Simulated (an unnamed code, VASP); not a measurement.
# Ga: VASP beside the unnamed code

File INCAR:

```
SYSTEM = Ga
PREC     = Accurate       ! precision mode
ENCUT    = 520            ! plane-wave cutoff, eV
EDIFF    = 1E-6           ! SCF threshold, eV
ISMEAR   = -1             ! smearing method
SIGMA    = 0.05           ! smearing width, eV
LREAL    = .FALSE.        ! projectors in reciprocal space
LASPH    = .TRUE.         ! aspherical terms in the spheres
NELM     = 60             ! most SCF steps
ALGO     = Normal         ! electronic algorithm
ISIF     = 2              ! what is computed and relaxed
LWAVE    = .FALSE.        ! write WAVECAR
LCHARG   = .FALSE.        ! write CHGCAR
GGA      = PS             ! functional
NBANDS   = 34             ! bands
```

The input KPOINTS:

```
regular mesh
0
G
  9 9 8
  0 0 0
```

File POSCAR:

```
Ga
1.0
    2.2628429122     -3.8350990966      0.0000000000
    2.2628429122      3.8350990966      0.0000000000
    0.0000000000      0.0000000000      4.5317057581
Ga
4
Direct
    0.1525000000      0.8475000000      0.0785000000
    0.6525000000      0.3475000000      0.4215000000
    0.8475000000      0.1525000000      0.9215000000
    0.3475000000      0.6525000000      0.5785000000
```

Input for the unnamed code:

```yaml
crystal:
  lattice:
    - [2.2628429122, -3.8350990966, 0.0]
    - [2.2628429122, 3.8350990966, 0.0]
    - [0.0, 0.0, 4.5317057581]
  atoms:
    - { symbol: Ga, position: [0.1525, 0.8475, 0.0785] }
    - { symbol: Ga, position: [0.6525, 0.3475, 0.4215] }
    - { symbol: Ga, position: [0.8475, 0.1525, 0.9215] }
    - { symbol: Ga, position: [0.3475, 0.6525, 0.5785] }
kpoints:
  mp_grid: { grid: [9, 9, 8] }
  band_path:
    path:
      - [0.0, 0.0, 0.0]
      - [-0.5, 0.5, 0.0]
      - [-0.337035342, 0.662964658, 0.0]
      - [0.337035342, 0.337035342, 0.0]
      - [0.0, 0.0, 0.0]
      - [0.0, 0.0, 0.5]
      - [0.337035342, 0.337035342, 0.5]
      - [-0.337035342, 0.662964658, 0.5]
      - [-0.5, 0.5, 0.5]
    npoints: 5
scf:
  occupations: { method: fermi_dirac, width: 0.05 }
hamiltonian:
  xc: pbesol
  pseudopotentials: { kind: all_electron, lapw: { basis_error: 0.001 } }
output:
  forces: true
  stress: true
  eigenvalues: true
```

Change from the starting cell: volume scaled by 1.01.

Alike in both runs: task single point; functional PBEsol; k mesh 9 × 9 × 8; occupations fermi-dirac, width 0.05 eV; no spin polarisation.

|  | VASP | unnamed code |
| --- | --- | --- |
| version | VASP 6.6.1 | unnamed code |
| potentials or method | VASP PAW PBE potentials, release 64 (Ga_d), cutoff 520 eV | all-electron LAPW, scalar-relativistic |

```csv
,VASP,unnamed code,unnamed code less VASP
pressure (GPa),-1.7,-1.7,0.00
"traceless stress, the component that is largest in VASP (GPa)",1.35,1.36,+0.002
rms of the force components (eV/Å),0.248,0.250,+0.0018
```

VASP's potentials were made for PBE, not for PBEsol. Atom by atom the forces differ by 0.002 eV/Å (rms over components). The unnamed code ran all-electron here, and VASP with PAW potentials.

Time and hardware:

|  | VASP | unnamed code |
| --- | --- | --- |
| wall time | not given | 110 s |
| run on | 1 core | 1 thread |
| processor | Intel Xeon 6975P-C (Granite Rapids) | Intel Xeon Platinum 8375C (Ice Lake) |
| launch command | `mpirun -np 1 vasp_std > vasp.out` | `dft run input.yaml --threads 1 --pin off --max-ram 6144MiB --backend cpu --events-out ev --progress --plain --runs-dir out` |

Each run was timed once on a shared host, so it is rough. A run may also have computed things that aren't shown. The unnamed code was a development build. These times show the scale of the cost.
